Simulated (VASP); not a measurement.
# Sb (R-3m) in VASP: further runs

Aim: see how the results for Sb move with the level of theory and the settings. Levels: BLYP+D4, PBEsol, r2SCAN. Tasks: single point, elastic constants.

Program: VASP 6.6.1. These are calculated values, not measurements. Logs are shortened: lines on timing, memory, paths and dates and some standing lists are left out, and cuts for length are marked.

## 1. The cell of the first run

The structure is trigonal, space group R-3m (No. 166). Conventional cell: a = 4.308 Å, b = 4.308 Å, c = 11.274 Å, α = 90.00°, β = 90.00°, γ = 120.00°. Within 3.8 Å of Sb (site symmetry 3m) lie 6 Sb at 2.91 to 3.35 Å.

## 2. Single point, BLYP+D4

POSCAR

```
Sb
1.0
    2.1542000000      1.2437279499      3.7580000000
   -2.1542000000      1.2437279499      3.7580000000
    0.0000000000     -2.4874558998      3.7580000000
Sb
2
Direct
    0.7665100000      0.7665100000      0.7665100000
    0.2334900000      0.2334900000      0.2334900000
```

INCAR.step1

```
  PREC = Accurate
  ENCUT = 400
  EDIFF = 1E-6
  ISMEAR = 1
  SIGMA = 0.1
  LREAL = False
  LASPH = True
  NELM = 120
  ALGO = Normal
  ISIF = 2
  LWAVE = False
  LCHARG = True
  GGA = B5
  ALDAX = 1.0
  AGGAX = 1.0
  AGGAC = 1.0
  ALDAC = 0.0
  IVDW = 13
  VDW_S6 = 1.0
  VDW_S8 = 2.34076671
  VDW_A1 = 0.44488865
  VDW_A2 = 4.0933009
  NBANDS = 22
  GGA_COMPAT = False
  NEDOS = 2001
  LORBIT = 11
```

KPOINTS.step1

```
Automatic mesh
0
Gamma
  8 8 8
```

INCAR.step2

```
  PREC = Accurate
  ENCUT = 400
  EDIFF = 1E-6
  ISMEAR = -5
  SIGMA = 0.1
  LREAL = False
  LASPH = True
  NELM = 120
  ALGO = Normal
  ISIF = 2
  LWAVE = False
  LCHARG = False
  GGA = B5
  ALDAX = 1.0
  AGGAX = 1.0
  AGGAC = 1.0
  ALDAC = 0.0
  IVDW = 13
  VDW_S6 = 1.0
  VDW_S8 = 2.34076671
  VDW_A1 = 0.44488865
  VDW_A2 = 4.0933009
  LORBIT = 10
  NBANDS = 22
  NEDOS = 2001
  ICHARG = 11
  GGA_COMPAT = False
```

KPOINTS.step2

```
Automatic mesh
0
Gamma
  12 12 12
```

Potentials or basis: VASP PAW PBE potentials, release 64 (Sb_d_GW).

Started as:

```sh
$ cat potpaw_PBE.64/Sb_d_GW/POTCAR > POTCAR
$ cp INCAR.step1 INCAR
$ cp KPOINTS.step1 KPOINTS
$ mpirun -np 1 vasp_std > vasp.out
$ cp INCAR.step2 INCAR
$ cp KPOINTS.step2 KPOINTS
$ mpirun -np 1 vasp_std > vasp.out
```

OUTCAR:

```text
PREC = Accurate
   ENCUT = 400
   EDIFF = 1E-6
   ISMEAR = -5
   LREAL = False
   LASPH = True
   NELM = 120
   ISIF = 2
   GGA = B5
   IVDW = 13
   LORBIT = 10
   ICHARG = 11

 ion  position               nearest neighbor table
   1  0.767  0.767  0.767-   2 2.91   2 2.91   2 2.91   2 3.35   2 3.35   2 3.35
   2  0.233  0.233  0.233-   1 2.91   1 2.91   1 2.91   1 3.35   1 3.35   1 3.35

  LATTYP: Found a trigonal (rhomboedric) cell.
 ALAT       =     4.5066618304
 COS(alpha) =     0.5430253624

  Lattice vectors:

 A1 = (   2.1542000000,   1.2437279499,   3.7580000000)
 A2 = (  -2.1542000000,   1.2437279499,   3.7580000000)
 A3 = (   0.0000000000,  -2.4874558998,   3.7580000000)

Analysis of symmetry for initial positions (statically):
=====================================================================
 Subroutine PRICEL returns:
 Original cell was already a primitive cell.

 Routine SETGRP: Setting up the symmetry group for a
 trigonal (rhombohedral) supercell.

 Subroutine GETGRP returns: Found 12 space group operations
 (whereof 12 operations were pure point group operations)
 out of a pool of 12 trial point group operations.

The static configuration has the point symmetry D_3d.

Analysis of symmetry for dynamics (positions and initial velocities):
=====================================================================
 Subroutine PRICEL returns:
 Original cell was already a primitive cell.

 Routine SETGRP: Setting up the symmetry group for a
 trigonal (rhombohedral) supercell.

 Subroutine GETGRP returns: Found 12 space group operations
 (whereof 12 operations were pure point group operations)
 out of a pool of 12 trial point group operations.

The dynamic configuration has the point symmetry D_3d.

 Subroutine INISYM returns: Found 12 space group operations
 (whereof 12 operations are pure point group operations),
 and found     1 'primitive' translations

----------------------------------------------------------------------------------------

                                     Primitive cell

  volume of cell :      60.4115

  direct lattice vectors                    reciprocal lattice vectors
     2.154200000  1.243727950  3.758000000     0.232104726  0.134005726  0.088699663
    -2.154200000  1.243727950  3.758000000    -0.232104726  0.134005726  0.088699663
     0.000000000 -2.487455900  3.758000000     0.000000000 -0.268011452  0.088699663
[... 84 lines left out ...]
   ENCUT  =  400.0 eV  29.40 Ry    5.42 a.u.   7.35  7.35  7.35*2*pi/ulx,y,z
   NELM   =    120;   NELMIN=  2; NELMDL=  0     # of ELM steps
   EDIFF  = 0.1E-05   stopping-criterion for ELM
   LREAL  =      F    real-space projection
[... 7 lines left out ...]
   TEBEG  =    0.0;   TEEND  =   0.0 temperature during run
   PSTRESS=    0.0 pullay stress
   NELECT =      30.0000    total number of electrons
   NUPDOWN=      -1.0000    fix difference up-down
   EMIN   =  10.00;   EMAX   =-10.00  energy-range for DOS
   EFERMI =   0.00;   METHOD = LEGACY
   ISMEAR =    -5;   SIGMA  =   0.10  broadening in eV -4-tet -1-fermi 0-gaus
   EFERMI_NEDOS =   21; number of points for ismear=-14 and -15
   IALGO  =     38    algorithm
   IMIX   =      4    mixing-type and parameters
     AMIX     =   0.40;   BMIX     =  1.00
     AMIX_MAG =   1.60;   BMIX_MAG =  1.00
  volume/ion in A,a.u.               =      30.21       203.84
  Fermi-wavevector in a.u.,A,eV,Ry     =   1.296409  2.449858 22.866996  1.680677
  Thomas-Fermi vector in A             =   2.427867
   LORBIT       =     10    0 simple, 1 ext, 2 COOP (PROOUT), +10 PAW based schemes
   GGA     = B5    functional components
   LHFCALC =     F    Hartree Fock is set to
   AEXX    =    0.0000 exact exchange contribution
   IVDW    =    13    specifies the selected vdW correction
   LEPSILON=     F    determine dielectric tensor
   LRPA    =     F    only Hartree local field effects (RPA)
 non-spin polarized calculation
 Fermi weights with tetrahedron method with Bloechl corrections
  energy-cutoff  :      400.00
  volume of cell :       60.41
 maximum number of plane-waves:      1113
 NGX is ok and might be reduce to    30

 number of electron      29.9999999 magnetization

 Free energy of the ion-electron system (eV)
  ---------------------------------------------------
  ext. energy  EPLUGINS =         0.00000000
  ---------------------------------------------------
  free energy    TOTEN  =        -6.73729910 eV

  energy without entropy =       -6.73729910  energy(sigma->0) =       -6.73729910

 E-fermi :   5.7878     XC(G=0):  -9.2524

 val. band max:        5.8452775673   @ k =   0.3333   0.1667   0.1667
 cond. band min:       5.6978461228   @ k =   0.5000  -0.0000   0.0000
 fundamental gap:     -0.1474314445
 Fermi energy:         5.7877617363

 k-point     1 :       0.0000    0.0000    0.0000
  band No.  band energies     occupation
      1     -23.5871      2.00000
      2     -23.5871      2.00000
      3     -23.4935      2.00000
      4     -23.4935      2.00000
      5     -23.4666      2.00000
      6     -23.3787      2.00000
[... 589 lines left out ...]
     21      13.8435      0.00000
     22      16.1754      0.00000

 [... further k-points ...]

------------------------ aborting loop because EDIFF is reached ----------------------------------------

  DFT-D4 for vdW energy calculation

  Edisp (eV):   -1.93190

  FORCE on cell =-STRESS in cart. coord.  units (eV):
  Direction    XX          YY          ZZ          XY          YZ          ZX
  --------------------------------------------------------------------------------------
  -------------------------------------------------------------------------------------
  Total       0.75758     0.75758     0.50800     0.00000     0.00000     0.00000
  in kB      20.09174    20.09174    13.47279     0.00000     0.00000     0.00000
  external pressure =       17.89 kB  Pullay stress =        0.00 kB

 VOLUME and BASIS-vectors are now :
 -----------------------------------------------------------------------------
  energy-cutoff  :      400.00
  volume of cell :       60.41
      direct lattice vectors                 reciprocal lattice vectors
     2.154200000  1.243727950  3.758000000     0.232104726  0.134005726  0.088699663
    -2.154200000  1.243727950  3.758000000    -0.232104726  0.134005726  0.088699663
     0.000000000 -2.487455900  3.758000000     0.000000000 -0.268011452  0.088699663

 POSITION                                       TOTAL-FORCE (eV/Angst)
 -----------------------------------------------------------------------------------
      0.00000      0.00000      8.64163         0.000000      0.000000     -0.163573
      0.00000      0.00000      2.63237         0.000000     -0.000000      0.163573
 -----------------------------------------------------------------------------------
    total drift:                                0.000000      0.000000     -0.000000

  FREE ENERGIE OF THE ION-ELECTRON SYSTEM (eV)
  ---------------------------------------------------
  free  energy   TOTEN  =        -8.6691996334 eV

  energy  without entropy=       -8.6691996334  energy(sigma->0) =       -8.66919963

 total charge

# of ion       s       p       d       f       tot
--------------------------------------------------
    1        1.388   1.397  10.000   0.009  12.794
    2        1.388   1.397  10.000   0.009  12.794
--------------------------------------------------
tot          2.776   2.795  20.000   0.017  25.588
```

OUTCAR.step1:

```text
PREC = Accurate
   ENCUT = 400
   EDIFF = 1E-6
   ISMEAR = 1
   LREAL = False
   LASPH = True
   NELM = 120
   ISIF = 2
   GGA = B5
   IVDW = 13
   LORBIT = 11

[... 826 lines left out ...]
    total drift:                               -0.000000      0.000000      0.000000

  FREE ENERGIE OF THE ION-ELECTRON SYSTEM (eV)
  ---------------------------------------------------
  free  energy   TOTEN  =        -8.6727167858 eV

  energy  without entropy=       -8.6720299787  energy(sigma->0) =       -8.67248785

 total charge

# of ion       s       p       d       f       tot
--------------------------------------------------
    1        1.390   1.396  10.000   0.009  12.794
    2        1.390   1.396  10.000   0.009  12.794
--------------------------------------------------
tot          2.779   2.792  20.000   0.017  25.588
```

It took 1.7 min on 1 thread of Intel Xeon 6975P-C (Granite Rapids), shared host; peak memory 0.29 GiB.

What came out:

- Valence electrons inside the program's atomic spheres: Sb 12.79
- Dispersion energy per atom: -0.966 eV

Levels at points of the mesh, in eV from the Fermi level:
| k point | band 11 | band 12 | band 13 | band 14 | band 15 | band 16 | band 17 | band 18 | band 19 | band 20 |
| --- | --- | --- | --- | --- | --- | --- | --- | --- | --- | --- |
| (0.00, 0.00, 0.00) | -12.70 | -4.95 | -2.05 | -1.80 | -1.80 | 2.14 | 2.69 | 2.69 | 5.41 | 5.41 |
| (0.50, 0.00, 0.00) | -10.37 | -9.64 | -1.90 | -1.79 | -0.28 | -0.09 | 0.31 | 0.54 | 7.91 | 8.59 |
| (0.50, 0.50, 0.00) | -10.37 | -8.04 | -5.33 | -3.69 | -3.60 | 1.85 | 4.85 | 5.51 | 6.80 | 9.27 |
| (0.50, 0.50, 0.50) | -11.18 | -8.99 | -1.28 | -1.28 | -0.38 | 0.17 | 0.17 | 1.16 | 7.30 | 9.11 |

Caveat: the PAW data sets were made with another functional, which shifts forces and pressure a little; spin-orbit coupling is left out, which moves the levels of the heavy elements.

## 3. Elastic constants, PBEsol

INCAR

```
SYSTEM = Sb
ALGO = Normal
EDIFF = 1E-8
ENCUT = 600
GGA = PS
IBRION = 6
ISIF = 3
ISMEAR = -1
LASPH = .TRUE.
LCHARG = .FALSE.
LREAL = .FALSE.
LWAVE = .FALSE.
NBANDS = 12
NELM = 80
NFREE = 2
NSW = 1
POTIM = 0.015
PREC = Accurate
SIGMA = 0.05
```

KPOINTS

```
k-points
0
G
  6 6 6
  0 0 0
```

POSCAR is that of step 2.

Potentials or basis: VASP PAW PBE potentials, release 64 (Sb).

Started as:

```sh
$ cat potpaw_PBE.64/Sb/POTCAR > POTCAR
$ mpirun -np 1 vasp_std > vasp.out
```

Wall time 6.4 min (1 thread of AMD EPYC 9R45 (Zen 5), shared host); peak memory 0.3 GiB.

It converged, with:

```
Voigt bulk modulus            : 43 GPa
Highest phonon frequency at Γ : 151 cm⁻¹
```

Phonon frequencies in cm⁻¹ (negative: imaginary):
```
              q point        frequencies
(0.000, 0.000, 0.000)  0 0 0 109 109 151
```

Elastic tensor in Voigt notation (GPa, in the Cartesian axes of the cell as first typed):
```
 93  20  28 -22   0   0
 20  93  28  22   0   0
 28  28  52   0   0   0
-22  22   0  35   0   0
  0   0   0   0  35 -22
  0   0   0   0 -22  36
```

Clamped-ion elastic tensor (GPa):
```
110  31  44 -30   0   0
 31 110  44  30   0   0
 44  44  70   0   0   0
-30  30   0  53   0   0
  0   0   0   0  53 -30
  0   0   0   0 -30  40
```

Pressure term: the cell is under a pressure of 0.26 GPa, the mean of the first three numbers on the first "in kB" line of OUTCAR. That line isn't among those quoted here. With IBRION = 6, VASP's tables follow a convention in which the nine constants of the upper-left block (C11, C12, …, C33) lack the cell's pressure, while stability, moduli and sound speeds follow from the slopes of stress against strain, which include it. So 0.26 GPa was added to those nine, and the others, such as C44, are unchanged.

Caveat: the PAW data sets were made with another functional, which shifts forces and pressure a little; spin-orbit coupling is left out, which moves the levels of the heavy elements.

## 4. Elastic constants, r2SCAN

INCAR

```
SYSTEM = Sb
PREC = Accurate ; ENCUT = 600
EDIFF = 1E-8 ; ISMEAR = -1
SIGMA = 0.05 ; LREAL = .False.
LASPH = .True. ; NELM = 80
ALGO = Normal ; ISIF = 3
LWAVE = .False. ; LCHARG = .False.
METAGGA = R2SCAN ; LMIXTAU = .True.
NBANDS = 12 ; IBRION = 6
NFREE = 2 ; POTIM = 0.015
NSW = 1
```

KPOINTS

```
regular mesh
0
Gamma
  6 6 6
  0 0 0
```

POSCAR is that of step 3.

Potentials or basis: VASP PAW PBE potentials, release 64 (Sb).

Started as:

```sh
$ cat potpaw_PBE.64/Sb/POTCAR > POTCAR
$ mpirun -np 1 vasp_std > vasp.out
```

OUTCAR:

```text
SYSTEM = Sb
   PREC = Accurate
   ENCUT = 600
   EDIFF = 1E-8
   ISMEAR = -1
   LREAL = .False.
   LASPH = .True.
   NELM = 80
   ISIF = 3
   METAGGA = R2SCAN
   IBRION = 6
   NFREE = 2
   POTIM = 0.015
   NSW = 1

 ion  position               nearest neighbor table
   1  0.767  0.767  0.767-   2 2.91   2 2.91   2 2.91   2 3.35   2 3.35   2 3.35
   2  0.233  0.233  0.233-   1 2.91   1 2.91   1 2.91   1 3.35   1 3.35   1 3.35

  LATTYP: Found a trigonal (rhomboedric) cell.
 ALAT       =     4.5066618304
 COS(alpha) =     0.5430253624

  Lattice vectors:

 A1 = (   2.1542000000,   1.2437279499,   3.7580000000)
 A2 = (  -2.1542000000,   1.2437279499,   3.7580000000)
 A3 = (   0.0000000000,  -2.4874558998,   3.7580000000)

Analysis of symmetry for initial positions (statically):
[... 1157 lines left out ...]
  --------------------------------------------------------------------------------
  x     0.00000    -0.00000    -0.00000     1.07988     0.00000    -3.81406
  y     1.07988    -1.07988     0.00000     0.00000    -3.81407     0.00000
  z    -4.77590    -4.77590    -7.53791     0.00000     0.00000     0.00000

 Eigenvectors and eigenvalues of the dynamical matrix
 ----------------------------------------------------

   1 f  =    4.742599 THz    29.798630 2PiTHz  158.196082 cm-1    19.613806 meV
             X         Y         Z           dx          dy          dz
      0.000000  0.000000  8.641634     0.000000   -0.000000    0.707107
      0.000000  0.000000  2.632366     0.000000    0.000000   -0.707107
[... 16 lines left out ...]
   5 f  =    0.000000 THz     0.000000 2PiTHz    0.000001 cm-1     0.000000 meV
             X         Y         Z           dx          dy          dz
      0.000000  0.000000  8.641634     0.000000    0.697486    0.116248
      0.000000  0.000000  2.632366     0.000000    0.697486    0.116248

   6 f/i=    0.000000 THz     0.000000 2PiTHz    0.000001 cm-1     0.000000 meV
             X         Y         Z           dx          dy          dz
      0.000000  0.000000  8.641634     0.000000   -0.116248    0.697486
      0.000000  0.000000  2.632366     0.000000   -0.116248    0.697486

--------------------------------------------------------------------------------------------------------

 ELASTIC MODULI CONTR FROM IONIC RELAXATION (kBar)
 Direction    XX          YY          ZZ          XY          YZ          ZX
 --------------------------------------------------------------------------------
 XX        -122.5132    -93.4410   -170.4226     -0.0000     51.3403      0.0000
 YY         -93.4410   -122.5132   -170.4226      0.0000    -51.3403     -0.0000
 ZZ        -170.4226   -170.4226   -268.9818      0.0000      0.0000     -0.0000
 XY          -0.0000      0.0000      0.0000    -14.5361      0.0000     51.3402
 YZ          51.3403    -51.3403      0.0000      0.0000   -181.3301     -0.0000
 ZX           0.0000     -0.0000     -0.0000     51.3402     -0.0000   -181.3289
 --------------------------------------------------------------------------------

 TOTAL ELASTIC MODULI (kBar)
 Direction    XX          YY          ZZ          XY          YZ          ZX
 --------------------------------------------------------------------------------
 XX        1055.1116    274.0410    240.7356     -0.0000   -260.2176      0.0000
 YY         274.0410   1055.1116    240.7356      0.0000    260.2176     -0.0000
 ZZ         240.7356    240.7356    448.9472      0.0000      0.0000     -0.0000
 XY          -0.0000      0.0000      0.0000    390.5353      0.0000   -260.2174
 YZ        -260.2176    260.2176      0.0000      0.0000    395.5084     -0.0000
 ZX           0.0000     -0.0000     -0.0000   -260.2174     -0.0000    395.5089
 --------------------------------------------------------------------------------
```

OSZICAR:

```text
N       E                     dE             d eps       ncg     rms          rms(c)
DAV:   1    -0.530620747213E+01   -0.53062E+01   -0.40335E+03   768   0.763E+02
DAV:   2    -0.505023059936E+02   -0.45196E+02   -0.43326E+02   952   0.120E+02
DAV:   3    -0.526005686311E+02   -0.20983E+01   -0.20847E+01   944   0.276E+01
[... 252 lines left out ...]
DAV:   8    -0.513945827046E+02   -0.49634E-06   -0.10476E-06   788   0.100E-02    0.361E-04
DAV:   9    -0.513945830611E+02   -0.35650E-06   -0.62619E-08   800   0.253E-03    0.201E-04
DAV:  10    -0.513945830905E+02   -0.29404E-07   -0.11059E-08   636   0.796E-04    0.722E-05
DAV:  11    -0.513945831071E+02   -0.16635E-07   -0.10196E-08   720   0.116E-03    0.366E-05
DAV:  12    -0.513945831063E+02    0.81195E-09   -0.13455E-09   412   0.457E-04
  17 F= -.51394583E+02 E0= -.51393239E+02  d E =-.268744E-02
```

stdout:

```text
POSCAR found type information on POSCAR Sb
 POSCAR found :  1 types and       2 ions
 scaLAPACK will be used
 -----------------------------------------------------------------------------
|                                                                             |
|                                                                             |
|     You enforced a specific xc type in the INCAR file but a different       |
|     I HOPE YOU KNOW WHAT YOU ARE DOING!                                     |
[... 32 lines left out ...]
 Finite differences progress:
 bond charge predicted
 Finite differences progress:
 bond charge predicted
 Finite differences progress:
 bond charge predicted
 Finite differences progress:
 bond charge predicted
 Finite differences progress:
 bond charge predicted
 Finite differences progress:
 bond charge predicted
 Finite differences progress:
```

Wall time 1.6 h (1 thread of Oxide Virtual Turin-like, shared host); peak memory 0.32 GiB.

What came out:

* Voigt bulk modulus: 47 GPa
* Highest phonon frequency at Γ: 158 cm⁻¹

Phonon frequencies in cm⁻¹ (negative: imaginary):
| q point | frequencies |
| --- | --- |
| (0.000, 0.000, 0.000) | 0 0 0 97 97 158 |

Elastic tensor in Voigt notation (GPa, in the Cartesian axes of the cell as first typed):
```
107  29  26 -26   0   0
 29 107  26  26   0   0
 26  26  47   0   0   0
-26  26   0  40   0   0
  0   0   0   0  40 -26
  0   0   0   0 -26  39
```

Clamped-ion elastic tensor (GPa):
```
120  39  43 -31   0   0
 39 120  43  31   0   0
 43  43  74   0   0   0
-31  31   0  58   0   0
  0   0   0   0  58 -31
  0   0   0   0 -31  41
```

Pressure term: here the cell is under a pressure of 1.8 GPa, so 1.8 GPa was added to the nine constants of the upper-left block (C11, C12, …, C33). That makes C11 107 GPa in place of 106, and the Voigt bulk modulus 47 GPa in place of 45. The table in the OUTCAR excerpt is as VASP printed it.

Caveat: the cell is under stress, which shifts elastic constants; the PAW data sets were made with another functional, which shifts forces and pressure a little; spin-orbit coupling is left out, which moves the levels of the heavy elements.
